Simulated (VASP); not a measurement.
Wanted: the native input for a VASP 6.6.1 run.

| Property | Result |
| --- | --- |
| Task | single point |
| Functional | LDA |
| Potentials or basis | VASP PAW LDA potentials, release 64 (Ni) |
| Cutoff | 600 eV |
| k mesh | 17 × 17 × 17 |
| Occupations | fermi-dirac, width 0.005 eV |
| Spin | collinear spin, ferromagnetic start |
| Starting moments | [1.5] μB |
| Dipole correction | no |
| Further INCAR settings | ALGO = Normal; EDIFF = 1e-06; NBANDS = 15 |

The structure of Ni lies in POSCAR:

```
Ni
1.0
   -1.3837154700      1.3837154700      1.3837154700
    1.3837154700     -1.3837154700      1.3837154700
    1.3837154700      1.3837154700     -1.3837154700
Ni
1
Direct
    0.0000000000      0.0000000000      0.0000000000
```

This isn't the form of Ni at room conditions, which is fcc.

These files were run (other wordings do the same):

INCAR

```
SYSTEM = Ni
PREC = Accurate
ENCUT = 600
EDIFF = 1E-6
ISMEAR = -1
SIGMA = 0.005
LREAL = .False.
LASPH = .True.
NELM = 200
ALGO = Normal
ISIF = 2
LWAVE = .False.
LCHARG = .False.
ISPIN = 2
MAGMOM = 1.5
LORBIT = 11
LMAXMIX = 4
GGA = CA
NBANDS = 15
GGA_COMPAT = .False.
```

KPOINTS

```
regular mesh
0
Gamma
  17 17 17
  0 0 0
```

Potentials or basis: VASP PAW LDA potentials, release 64 (Ni).

Run with:

```console
$ cat potpaw_LDA.64/Ni/POTCAR > POTCAR
$ mpirun -np 1 vasp_std > vasp.out
```

It gave:

```
Pressure                                              : -11.0 GPa
Net moment                                            : 0.43 μB per cell
Site moments                                          : Ni +0.44 μB
Valence electrons inside the program's atomic spheres : Ni 9.37
```

Caveat: the cell stands under tension.

Wall time 100 s on 1 thread of Intel Xeon 8481C (shared host), peak memory 0.16 GiB.
